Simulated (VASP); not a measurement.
Wanted: the native input for a VASP 6.6.1 run.

```
Task                   : single point
Functional             : revPBE
Potentials or basis    : VASP PAW PBE potentials, release 64 (Ni)
Cutoff                 : 520 eV
k mesh                 : 15 × 15 × 15
Occupations            : fermi-dirac, width 0.1 eV
Spin                   : no spin polarisation
Dipole correction      : no
Further INCAR settings : ALGO = Normal; EDIFF = 1e-06; NBANDS = 11
```

The structure of Ni lies in POSCAR:

```
Ni
1.0
    0.0000000000      1.7692174731      1.7692174731
    1.7692174731      0.0000000000      1.7692174731
    1.7692174731      1.7692174731      0.0000000000
Ni
1
Direct
    0.0000000000      0.0000000000      0.0000000000
```

The input as run:

INCAR

```
SYSTEM = Ni
ALGO = Normal ; EDIFF = 1E-6
ENCUT = 520 ; GGA = RE
ISIF = 2 ; ISMEAR = -1
LASPH = .True. ; LCHARG = .True.
LELF = .True. ; LREAL = .False.
LVHAR = .True. ; LWAVE = .False.
NBANDS = 11 ; NELM = 60
PREC = Accurate ; SIGMA = 0.1
```

KPOINTS

```
k-points
0
Gamma
  15 15 15
  0 0 0
```

Potentials or basis: VASP PAW PBE potentials, release 64 (Ni).

Run with:

```sh
$ cat potpaw_PBE.64/Ni/POTCAR > POTCAR
$ mpirun -np 1 vasp_std > vasp.out
```

It gave:

The pressure is 0.2 GPa. The band gap on the k mesh is zero (band 5 reaches 9.19 eV, above the bottom of band 6 at 8.27 eV).

Caveat: the PAW data sets were made with another functional, which shifts forces and pressure a little; the run has no spin polarisation.

Wall time 11 s on 1 thread of Intel(R) Xeon(R) Platinum 8375C CPU @ 2.90GHz (Ice Lake), with other jobs on the host, peak memory 0.13 GiB.
